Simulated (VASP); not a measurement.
# Tl (Fm-3m) in VASP: notebook, part 3 of 3

VASP 6.6.1. Earlier steps stand in the parts before.

### Step 4. Single point, r2SCAN

This run uses another cell than the first one, of 30.57 Å³/atom.

Contents of POSCAR:

```
Tl
1.0
    0.0000000000      2.4818359778      2.4818359778
    2.4818359778      0.0000000000      2.4818359778
    2.4818359778      2.4818359778      0.0000000000
Tl
1
Direct
    0.0000000000      0.0000000000      0.0000000000
```

Contents of INCAR.step1:

```
SYSTEM = Tl
ALGO = Normal
EDIFF = 1E-4
ENCUT = 520
GGA = PE
ISMEAR = -1
LASPH = .TRUE.
LCHARG = .FALSE.
LREAL = .FALSE.
LWAVE = .TRUE.
NBANDS = 12
NELM = 100
PREC = Accurate
SIGMA = 0.1
```

Contents of INCAR.step2:

```
SYSTEM = Tl
ALGO = Normal
EDIFF = 1E-6
ENCUT = 520
ISIF = 2
ISMEAR = -1
ISTART = 1
LASPH = .TRUE.
LCHARG = .FALSE.
LMIXTAU = .TRUE.
LREAL = .FALSE.
LWAVE = .FALSE.
METAGGA = R2SCAN
NBANDS = 12
NELM = 100
PREC = Accurate
SIGMA = 0.1
```

Contents of KPOINTS:

```
k-points
0
G
  12 12 12
  0 0 0
```

Potentials or basis: VASP PAW PBE potentials, release 64 (Tl_d).

Launch:

```console
cat potpaw_PBE.64/Tl_d/POTCAR > POTCAR
cp INCAR.step1 INCAR
mpirun -np 1 vasp_std > vasp.out
cp INCAR.step2 INCAR
mpirun -np 1 vasp_std > vasp.out
```

OUTCAR:

```text
SYSTEM = Tl
   EDIFF = 1E-6
   ENCUT = 520
   ISIF = 2
   ISMEAR = -1
   ISTART = 1
   LASPH = .TRUE.
   LREAL = .FALSE.
   METAGGA = R2SCAN
   NELM = 100
   PREC = Accurate

 ion  position               nearest neighbor table
   1  0.000  0.000  0.000-

  LATTYP: Found a face centered cubic cell.
 ALAT       =     4.9636719556

  Lattice vectors:

 A1 = (   0.0000000000,   2.4818359778,   2.4818359778)
 A2 = (   2.4818359778,   0.0000000000,   2.4818359778)
 A3 = (   2.4818359778,   2.4818359778,   0.0000000000)

Analysis of symmetry for initial positions (statically):
=====================================================================
 Subroutine PRICEL returns:
 Original cell was already a primitive cell.

 Routine SETGRP: Setting up the symmetry group for a
 face centered cubic supercell.

 Subroutine GETGRP returns: Found 48 space group operations
 (whereof 48 operations were pure point group operations)
 out of a pool of 48 trial point group operations.

The static configuration has the point symmetry O_h .

Analysis of symmetry for dynamics (positions and initial velocities):
=====================================================================
 Subroutine PRICEL returns:
 Original cell was already a primitive cell.

 Routine SETGRP: Setting up the symmetry group for a
 face centered cubic supercell.

 Subroutine GETGRP returns: Found 48 space group operations
 (whereof 48 operations were pure point group operations)
 out of a pool of 48 trial point group operations.

The dynamic configuration has the point symmetry O_h .

 Subroutine INISYM returns: Found 48 space group operations
 (whereof 48 operations are pure point group operations),
 and found     1 'primitive' translations

----------------------------------------------------------------------------------------

                                     Primitive cell

  volume of cell :      30.5738

  direct lattice vectors                    reciprocal lattice vectors
     0.000000000  2.481835978  2.481835978    -0.201463757  0.201463757  0.201463757
     2.481835978  0.000000000  2.481835978     0.201463757 -0.201463757  0.201463757
     2.481835978  2.481835978  0.000000000     0.201463757  0.201463757 -0.201463757

  length of vectors
     3.509846099  3.509846099  3.509846099     0.348945463  0.348945463  0.348945463

  position of ions in fractional coordinates (direct lattice)
     0.000000000  0.000000000  0.000000000

  ion indices of the primitive-cell ions
   primitive index   ion index
                 1           1

----------------------------------------------------------------------------------------

 KPOINTS: k-points

Automatic generation of k-mesh.
 Grid dimensions read from file:
 generate k-points for:   12   12   12

 Generating k-lattice:

  Cartesian coordinates                     Fractional coordinates (reciprocal lattice)
    -0.016788646  0.016788646  0.016788646     0.083333333  0.000000000  0.000000000
     0.016788646 -0.016788646  0.016788646     0.000000000  0.083333333  0.000000000
     0.016788646  0.016788646 -0.016788646     0.000000000  0.000000000  0.083333333

  Length of vectors
     0.029078789  0.029078789  0.029078789

  Shift w.r.t. Gamma in fractional coordinates (k-lattice)
     0.000000000  0.000000000  0.000000000

 Subroutine IBZKPT returns following result:
 ===========================================

 Found     72 irreducible k-points:

 Following reciprocal coordinates:
            Coordinates               Weight
  0.000000  0.000000  0.000000      1.000000
  0.083333  0.000000  0.000000      8.000000
  0.166667  0.000000  0.000000      8.000000
  0.250000  0.000000  0.000000      8.000000
  0.333333  0.000000  0.000000      8.000000
  0.416667  0.000000  0.000000      8.000000
[... 16 lines left out ...]
  0.500000  0.166667  0.000000     24.000000
 -0.416667  0.166667  0.000000     24.000000
 [... further k-points ...]
   k-points           NKPTS =     72   k-points in BZ     NKDIM =     72   number of bands    NBANDS=     12
   number of dos      NEDOS =    301   number of ions     NIONS =      1
   total plane-waves  NPLWV =  21952
   dimension x,y,z NGX =    28 NGY =   28 NGZ =   28
   dimension x,y,z NGXF=    56 NGYF=   56 NGZF=   56
   ions per type =               1
   NGX,Y,Z   is equivalent  to a cutoff of  13.26, 13.26, 13.26 a.u.
   NGXF,Y,Z  is equivalent  to a cutoff of  26.52, 26.52, 26.52 a.u.
 SYSTEM =  Tl
   PREC   = accura    normal or accurate (medium, high low for compatibility)
   ISTART =      1    job   : 0-new  1-cont  2-samecut
   ICHARG =      0    charge: 1-file 2-atom 10-const
   ISPIN  =      1    spin polarized calculation?
   LNONCOLLINEAR =      F non collinear calculations
   LSORBIT =      F    spin-orbit coupling
   LASPH  =      T    aspherical Exc in radial PAW
   ENCUT  =  520.0 eV  38.22 Ry    6.18 a.u.   6.53  6.53  6.53*2*pi/ulx,y,z
   NELM   =    100;   NELMIN=  2; NELMDL=  0     # of ELM steps
   EDIFF  = 0.1E-05   stopping-criterion for ELM
   LREAL  =      F    real-space projection
   EDIFFG = 0.1E-04   stopping-criterion for IOM
   NSW    =      0    number of steps for IOM
   IBRION =     -1    ionic relax: 0-MD 1-quasi-New 2-CG
   NFREE  =      0    steps in history (QN), initial steepest desc. (CG)
   ISIF   =      2    stress and relaxation
   ISYM   =      2    0-nonsym 1-usesym 2-fastsym
   POTIM  = 0.5000    time-step for ionic-motion
   TEBEG  =    0.0;   TEEND  =   0.0 temperature during run
   PSTRESS=    0.0 pullay stress
   NELECT =      13.0000    total number of electrons
   NUPDOWN=      -1.0000    fix difference up-down
   EMIN   =  10.00;   EMAX   =-10.00  energy-range for DOS
   EFERMI =   0.00;   METHOD = LEGACY
   ISMEAR =    -1;   SIGMA  =   0.10  broadening in eV -4-tet -1-fermi 0-gaus
   EFERMI_NEDOS =   21; number of points for ismear=-14 and -15
   IALGO  =     38    algorithm
   IMIX   =      4    mixing-type and parameters
     AMIX     =   0.40;   BMIX     =  1.00
     AMIX_MAG =   1.60;   BMIX_MAG =  1.00
  volume/ion in A,a.u.               =      30.57       206.32
  Fermi-wavevector in a.u.,A,eV,Ry     =   1.231042  2.326332 20.619145  1.515464
  Thomas-Fermi vector in A             =   2.365867
   LORBIT       =      0    0 simple, 1 ext, 2 COOP (PROOUT), +10 PAW based schemes
   METAGGA = R2SCAN    functional components
   LHFCALC =     F    Hartree Fock is set to
   AEXX    =    0.0000 exact exchange contribution
   IVDW    =     0    specifies the selected vdW correction
   LEPSILON=     F    determine dielectric tensor
   LRPA    =     F    only Hartree local field effects (RPA)
 non-spin polarized calculation
  energy-cutoff  :      520.00
  volume of cell :       30.57
 maximum number of plane-waves:       869
 NGX is ok and might be reduce to    28

 number of electron      13.0000000 magnetization

 Free energy of the ion-electron system (eV)
  ---------------------------------------------------
  ext. energy  EPLUGINS =         0.00000000
  ---------------------------------------------------
  free energy    TOTEN  =       -53.16605135 eV

  energy without entropy =      -53.14560553  energy(sigma->0) =      -53.15582844

 E-fermi :   5.8217     XC(G=0): -10.4550

 val. band max:        5.7744062001   @ k =   0.5000   0.4167   0.0833
 cond. band min:       5.8597615217   @ k =  -0.4167   0.4167   0.1667
 fundamental gap:      0.0853553216
 Fermi energy:         5.8217293019

 k-point     1 :       0.0000    0.0000    0.0000
  band No.  band energies     occupation
      1      -6.2322      2.00000
      2      -6.2322      2.00000
      3      -6.2322      2.00000
      4      -5.9926      2.00000
      5      -5.9926      2.00000
      6      -4.1405      2.00000
      7      15.8806      0.00000
      8      15.8806      0.00000
      9      15.8806      0.00000
     10      17.3607      0.00000
     11      20.2104      0.00000
     12      20.9583      0.00000
[... 331 lines left out ...]
 k-point    24 :      -0.4167    0.1667    0.0000
  band No.  band energies     occupation
      1      -6.3187      2.00000
      2      -6.2153      2.00000
      3      -6.1217      2.00000
      4      -5.8811      2.00000
      5      -5.8036      2.00000
      6       0.4949      2.00000
      7       3.9552      2.00000
      8      10.3388      0.00000
      9      12.9547      0.00000
     10      15.7448      0.00000
     11      20.3649      0.00000
     12      21.0092      0.00000

 [... further k-points ...]

------------------------ aborting loop because EDIFF is reached ----------------------------------------

  FORCE on cell =-STRESS in cart. coord.  units (eV):
  Direction    XX          YY          ZZ          XY          YZ          ZX
  --------------------------------------------------------------------------------------
  -------------------------------------------------------------------------------------
  Total       -0.1320228     -0.1320228     -0.1320228     -0.0000000      0.0000000     -0.0000000
  in kB       -6.9184760     -6.9184760     -6.9184760     -0.0000000      0.0000000     -0.0000000
  external PRESSURE =      -6.9184760 kB  Pullay stress =       0.0000000 kB

 VOLUME and BASIS-vectors are now :
 -----------------------------------------------------------------------------
  energy-cutoff  :      520.00
  volume of cell :       30.57
      direct lattice vectors                 reciprocal lattice vectors
     0.000000000  2.481835978  2.481835978    -0.201463757  0.201463757  0.201463757
     2.481835978  0.000000000  2.481835978     0.201463757 -0.201463757  0.201463757
     2.481835978  2.481835978  0.000000000     0.201463757  0.201463757 -0.201463757

 POSITION                                       TOTAL-FORCE (eV/Angst)
 -----------------------------------------------------------------------------------
      0.00000      0.00000      0.00000         0.000000      0.000000      0.000000
 -----------------------------------------------------------------------------------
    total drift:                               -0.000000     -0.000000     -0.000000

  FREE ENERGIE OF THE ION-ELECTRON SYSTEM (eV)
  ---------------------------------------------------
  free  energy   TOTEN  =       -53.1660513495 eV

  energy  without entropy=      -53.1456055296  energy(sigma->0) =      -53.15582844
```

OUTCAR.step1:

```text
SYSTEM = Tl
   EDIFF = 1E-4
   ENCUT = 520
   GGA = PE
   ISMEAR = -1
   LASPH = .TRUE.
   LREAL = .FALSE.
[... 576 lines left out ...]
 -----------------------------------------------------------------------------------
      0.00000      0.00000      0.00000         0.000000      0.000000     -0.000000
 -----------------------------------------------------------------------------------
    total drift:                               -0.000000     -0.000000     -0.000000

  FREE ENERGIE OF THE ION-ELECTRON SYSTEM (eV)
  ---------------------------------------------------
  free  energy   TOTEN  =        -2.2149134766 eV

  energy  without entropy=       -2.1938456943  energy(sigma->0) =       -2.20437959
```

It took 1.9 min on 1 thread of AMD EPYC 9755, shared host; peak memory 0.14 GiB.

What came out:

* Free energy: -53.1661 eV
* Pressure: -0.7 GPa
* Band gap on the k mesh: zero (an odd number of electrons rules out a gap without spin polarisation)

Levels at points of the mesh, in eV from the Fermi level:
```csv
k point,band 3,band 4,band 5,band 6,band 7,band 8,band 9,band 10
"(0.00, 0.00, 0.00)",-12.05,-11.81,-11.81,-9.96,10.06,10.06,10.06,11.54
"(0.50, 0.00, 0.00)",-12.04,-11.60,-11.60,-5.57,-2.65,8.05,8.05,10.95
"(0.50, 0.50, 0.00)",-11.61,-11.54,-11.54,-3.95,-1.63,4.09,4.09,7.70
```

Caveat: the PAW data sets were made with another functional, which shifts forces and pressure a little; spin-orbit coupling is left out, which moves the levels of the heavy elements.

The gap in the log of VASP goes by the Fermi energy; the results here count the filled bands.